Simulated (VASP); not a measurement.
# MoS2 in VASP: single point with PBEsol+D3(BJ)

Aim: the single point of MoS2 with PBEsol+D3(BJ).

All numbers are computed with VASP 6.6.1; they aren't measurements. Logs are shortened: lines on timing, memory, paths and dates and some standing lists are left out, and cuts for length are marked.

## 1. The cell of the first run

The cell holds a sheet with vacuum, 3 atoms: a = 3.117 Å, b = 3.117 Å, c = 30.040 Å, α = 90.00°, β = 90.00°, γ = 120.00°.

## 2. Single point, PBEsol+D3(BJ)

Input file INCAR:

```
  ALGO = Normal
  DIPOL = 0.5 0.5 0.285
  EDIFF = 1E-6
  ENCUT = 400
  GGA = PS
  GGA_COMPAT = F
  IDIPOL = 3
  ISIF = 2
  ISMEAR = 0
  IVDW = 12
  LASPH = T
  LCHARG = F
  LDIPOL = T
  LREAL = F
  LWAVE = F
  NBANDS = 20
  NELM = 120
  NELMDL = -8
  PREC = Accurate
  SIGMA = 0.03
```

Input file KPOINTS:

```
k-points
0
Gamma
  12 12 1
```

Input file POSCAR:

```
MoS2
1.0
    3.1168845781      0.0000000000      0.0000000000
   -1.5584422891      2.6993012253      0.0000000000
    0.0000000000      0.0000000000     30.0399999981
S Mo
2 1
Direct
    0.6666666667      0.3333333333      0.2328845240
    0.6666666667      0.3333333333      0.3370222670
    0.3333333333      0.6666666667      0.2849533955
```

Potentials or basis: VASP PAW PBE potentials, release 64 (S, Mo_sv).

Command:

```sh
$ cat potpaw_PBE.64/S/POTCAR potpaw_PBE.64/Mo_sv/POTCAR > POTCAR
$ mpirun -np 1 vasp_std > vasp.out
```

OUTCAR:

```text
EDIFF = 1E-6
   ENCUT = 400
   GGA = PS
   ISIF = 2
   ISMEAR = 0
   IVDW = 12
   LASPH = T
   LREAL = F
   NELM = 120
   NELMDL = -8
   PREC = Accurate
 IVDW          = 12

 ion  position               nearest neighbor table
   1  0.667  0.333  0.233-   3 2.38   3 2.38   3 2.38
   2  0.667  0.333  0.337-   3 2.38   3 2.38   3 2.38
   3  0.333  0.667  0.285-   1 2.38   2 2.38   1 2.38   2 2.38   1 2.38   2 2.38

  LATTYP: Found a hexagonal cell.
 ALAT       =     3.1168845781
 C/A-ratio  =     9.6378288144

  Lattice vectors:

 A1 = (   3.1168845781,   0.0000000000,   0.0000000000)
 A2 = (  -1.5584422891,   2.6993012253,   0.0000000000)
 A3 = (   0.0000000000,   0.0000000000,  30.0399999981)

Analysis of symmetry for initial positions (statically):
=====================================================================
 Subroutine PRICEL returns:
 Original cell was already a primitive cell.

 Routine SETGRP: Setting up the symmetry group for a
 hexagonal supercell.

 Subroutine GETGRP returns: Found 12 space group operations
 (whereof  6 operations were pure point group operations)
 out of a pool of 24 trial point group operations.

The static configuration has the point symmetry C_3v.
 The point group associated with its full space group is D_3h.

Analysis of symmetry for dynamics (positions and initial velocities):
=====================================================================
 Subroutine PRICEL returns:
 Original cell was already a primitive cell.

 Routine SETGRP: Setting up the symmetry group for a
 hexagonal supercell.

 Subroutine GETGRP returns: Found 12 space group operations
 (whereof  6 operations were pure point group operations)
 out of a pool of 24 trial point group operations.

The dynamic configuration has the point symmetry C_3v.
 The point group associated with its full space group is D_3h.

 Subroutine INISYM returns: Found 12 space group operations
 (whereof  6 operations are pure point group operations),
 and found     1 'primitive' translations

----------------------------------------------------------------------------------------

                                     Primitive cell

  volume of cell :     252.7388

  direct lattice vectors                    reciprocal lattice vectors
     3.116884578  0.000000000  0.000000000     0.320833183  0.185233125  0.000000000
    -1.558442289  2.699301225  0.000000000     0.000000000  0.370466249  0.000000000
     0.000000000  0.000000000 30.039999998     0.000000000  0.000000000  0.033288948

  length of vectors
     3.116884578  3.116884578 30.039999998     0.370466249  0.370466249  0.033288948

  position of ions in fractional coordinates (direct lattice)
     0.666666667  0.333333333  0.232884524
     0.666666667  0.333333333  0.337022267
     0.333333333  0.666666667  0.284953395

  ion indices of the primitive-cell ions
   primitive index   ion index
                 1           1
                 2           2
                 3           3

----------------------------------------------------------------------------------------

 KPOINTS: k-points

Automatic generation of k-mesh.
 Grid dimensions read from file:
 generate k-points for:   12   12    1

 Generating k-lattice:

  Cartesian coordinates                     Fractional coordinates (reciprocal lattice)
     0.026736099  0.015436094  0.000000000     0.083333333  0.000000000  0.000000000
     0.000000000  0.030872187  0.000000000     0.000000000  0.083333333  0.000000000
     0.000000000  0.000000000  0.033288948     0.000000000  0.000000000  1.000000000

  Length of vectors
     0.030872187  0.030872187  0.033288948

  Shift w.r.t. Gamma in fractional coordinates (k-lattice)
     0.000000000  0.000000000  0.000000000

 Subroutine IBZKPT returns following result:
 ===========================================

 Found     19 irreducible k-points:

 Following reciprocal coordinates:
            Coordinates               Weight
  0.000000  0.000000  0.000000      1.000000
  0.083333  0.000000  0.000000      6.000000
  0.166667  0.000000  0.000000      6.000000
  0.250000  0.000000  0.000000      6.000000
  0.333333  0.000000  0.000000      6.000000
  0.416667  0.000000  0.000000      6.000000
[... 11 lines left out ...]
  0.333333  0.250000  0.000000     12.000000
  0.333333  0.333333  0.000000      2.000000
   k-points           NKPTS =     19   k-points in BZ     NKDIM =     19   number of bands    NBANDS=     20
   number of dos      NEDOS =    301   number of ions     NIONS =      3
   total plane-waves  NPLWV =  78400
   dimension x,y,z NGX =    20 NGY =   20 NGZ =  196
   dimension x,y,z NGXF=    40 NGYF=   40 NGZF=  392
   ions per type =               2   1
   NGX,Y,Z   is equivalent  to a cutoff of  10.67, 10.67, 10.85 a.u.
   NGXF,Y,Z  is equivalent  to a cutoff of  21.33, 21.33, 21.69 a.u.
 SYSTEM =  unknown system
   PREC   = accura    normal or accurate (medium, high low for compatibility)
   ISTART =      0    job   : 0-new  1-cont  2-samecut
   ICHARG =      2    charge: 1-file 2-atom 10-const
   ISPIN  =      1    spin polarized calculation?
   LNONCOLLINEAR =      F non collinear calculations
   LSORBIT =      F    spin-orbit coupling
   LASPH  =      T    aspherical Exc in radial PAW
   ENCUT  =  400.0 eV  29.40 Ry    5.42 a.u.   5.08  5.08 48.99*2*pi/ulx,y,z
   NELM   =    120;   NELMIN=  2; NELMDL= -8     # of ELM steps
   EDIFF  = 0.1E-05   stopping-criterion for ELM
   LREAL  =      F    real-space projection
   EDIFFG = 0.1E-04   stopping-criterion for IOM
   NSW    =      0    number of steps for IOM
   IBRION =     -1    ionic relax: 0-MD 1-quasi-New 2-CG
   NFREE  =      0    steps in history (QN), initial steepest desc. (CG)
   ISIF   =      2    stress and relaxation
   ISYM   =      2    0-nonsym 1-usesym 2-fastsym
   POTIM  = 0.5000    time-step for ionic-motion
   TEBEG  =    0.0;   TEEND  =   0.0 temperature during run
   PSTRESS=    0.0 pullay stress
   NELECT =      26.0000    total number of electrons
   NUPDOWN=      -1.0000    fix difference up-down
   EMIN   =  10.00;   EMAX   =-10.00  energy-range for DOS
   EFERMI =   0.00;   METHOD = LEGACY
   ISMEAR =     0;   SIGMA  =   0.03  broadening in eV -4-tet -1-fermi 0-gaus
   EFERMI_NEDOS =   21; number of points for ismear=-14 and -15
   IALGO  =     38    algorithm
   IMIX   =      4    mixing-type and parameters
     AMIX     =   0.40;   BMIX     =  1.00
     AMIX_MAG =   1.60;   BMIX_MAG =  1.00
  volume/ion in A,a.u.               =      84.25       568.52
  Fermi-wavevector in a.u.,A,eV,Ry     =   0.767082  1.449575  8.005875  0.588415
  Thomas-Fermi vector in A             =   1.867561
   LORBIT       =      0    0 simple, 1 ext, 2 COOP (PROOUT), +10 PAW based schemes
   GGA     = PS    functional components
   LHFCALC =     F    Hartree Fock is set to
   AEXX    =    0.0000 exact exchange contribution
   IVDW    =    12    specifies the selected vdW correction
   LEPSILON=     F    determine dielectric tensor
   LRPA    =     F    only Hartree local field effects (RPA)
 non-spin polarized calculation
 Gauss-broadening in eV      SIGMA  =   0.03
  energy-cutoff  :      400.00
  volume of cell :      252.74
 maximum number of plane-waves:      4627
   NGX = 11   NGY = 11   NGZ = 97

 dipolmoment           0.000000      0.000000     -0.000006 electrons x Angstroem

 number of electron      26.0000002 magnetization

 dipolmoment           0.000000      0.000000      0.000003 electrons x Angstroem

 Free energy of the ion-electron system (eV)
  ---------------------------------------------------
  ext. energy  EPLUGINS =         0.00000000
  ---------------------------------------------------
  free energy    TOTEN  =       -23.41710916 eV

  energy without entropy =      -23.41710916  energy(sigma->0) =      -23.41710916

 E-fermi :  -2.8935     XC(G=0):  -2.6211

 val. band max:       -3.2269140398   @ k =   0.3333   0.3333   0.0000
 cond. band min:      -1.3260891888   @ k =   0.3333   0.3333   0.0000
 fundamental gap:      1.9008248510
 Fermi energy:        -2.8935097056

 k-point     1 :       0.0000    0.0000    0.0000
  band No.  band energies     occupation
      1     -63.9056      2.00000
      2     -38.1392      2.00000
      3     -37.8426      2.00000
      4     -37.8426      2.00000
      5     -17.5325      2.00000
      6     -16.1748      2.00000
[... 12 lines left out ...]
     19       2.3772      0.00000
     20       2.7444      0.00000

 k-point     2 :       0.0833    0.0000    0.0000
  band No.  band energies     occupation
      1     -63.9022      2.00000
      2     -38.1328      2.00000
      3     -37.8748      2.00000
      4     -37.8499      2.00000
      5     -17.4192      2.00000
      6     -16.1277      2.00000
[... 12 lines left out ...]
     19       2.5194      0.00000
     20       2.8948      0.00000

 k-point     3 :       0.1667    0.0000    0.0000
  band No.  band energies     occupation
      1     -63.8931      2.00000
      2     -38.1153      2.00000
      3     -37.9623      2.00000
      4     -37.8697      2.00000
      5     -17.0963      2.00000
      6     -15.9937      2.00000
[... 12 lines left out ...]
     19       2.9359      0.00000
     20       3.3246      0.00000

 k-point     4 :       0.2500    0.0000    0.0000
  band No.  band energies     occupation
      1     -63.8805      2.00000
      2     -38.0912      2.00000
      3     -38.0800      2.00000
      4     -37.8966      2.00000
      5     -16.6156      2.00000
      6     -15.7958      2.00000
[... 314 lines left out ...]
 k-point    18 :       0.3333    0.2500    0.0000
  band No.  band energies     occupation
      1     -63.8507      2.00000
      2     -38.2292      2.00000
      3     -38.0864      2.00000
      4     -38.0342      2.00000
      5     -15.2003      2.00000
      6     -15.1869      2.00000
[... 12 lines left out ...]
     19       5.0964      0.00000
     20       6.1651      0.00000

 k-point    19 :       0.3333    0.3333    0.0000
  band No.  band energies     occupation
      1     -63.8490      2.00000
      2     -38.1938      2.00000
      3     -38.1414      2.00000
      4     -38.0310      2.00000
      5     -15.1382      2.00000
      6     -15.1086      2.00000
[... 12 lines left out ...]
     19       4.3902      0.00000
     20       6.4558      0.00000

------------------------ aborting loop because EDIFF is reached ----------------------------------------

 vacuum level on the upper side and lower side of the slab       (xc-potential included)        -0.007        -0.008

 Edisp (eV)   -0.74966

 E8    (eV) :    -0.4917

  FORCE on cell =-STRESS in cart. coord.  units (eV):
  Direction    XX          YY          ZZ          XY          YZ          ZX
  --------------------------------------------------------------------------------------
  -------------------------------------------------------------------------------------
  Total      -0.09253    -0.09253    -0.11329     0.00000    -0.00000    -0.00000
  in kB      -0.58656    -0.58656    -0.71818     0.00000    -0.00000    -0.00000
  external pressure =       -0.63 kB  Pullay stress =        0.00 kB

 VOLUME and BASIS-vectors are now :
 -----------------------------------------------------------------------------
  energy-cutoff  :      400.00
  volume of cell :      252.74
      direct lattice vectors                 reciprocal lattice vectors
     3.116884578  0.000000000  0.000000000     0.320833183  0.185233125  0.000000000
    -1.558442289  2.699301225  0.000000000     0.000000000  0.370466249  0.000000000
     0.000000000  0.000000000 30.039999998     0.000000000  0.000000000  0.033288948

 POSITION                                       TOTAL-FORCE (eV/Angst)
 -----------------------------------------------------------------------------------
      1.55844      0.89977      6.99585         0.000000     -0.000000     -0.000678
      1.55844      0.89977     10.12415         0.000000     -0.000000      0.000678
     -0.00000      1.79953      8.56000        -0.000000      0.000000      0.000000
 -----------------------------------------------------------------------------------
    total drift:                                0.000001     -0.000001      0.000044

  FREE ENERGIE OF THE ION-ELECTRON SYSTEM (eV)
  ---------------------------------------------------
  free  energy   TOTEN  =       -24.1667658858 eV

  energy  without entropy=      -24.1667658858  energy(sigma->0) =      -24.16676589

 vacuum level on the upper side and lower side of the slab         2.673         2.673
```

Wall time 1.7 min (1 thread of Intel Xeon 8481C, shared host); peak memory 0.3 GiB.

Results:

```yaml
Free_energy: -24.1668 eV
Band_gap_on_the_k_mesh: 1.90 eV
Dispersion_energy_per_atom: -0.250 eV
```

Caveat: the PAW data sets were made with another functional, which shifts forces and pressure a little.
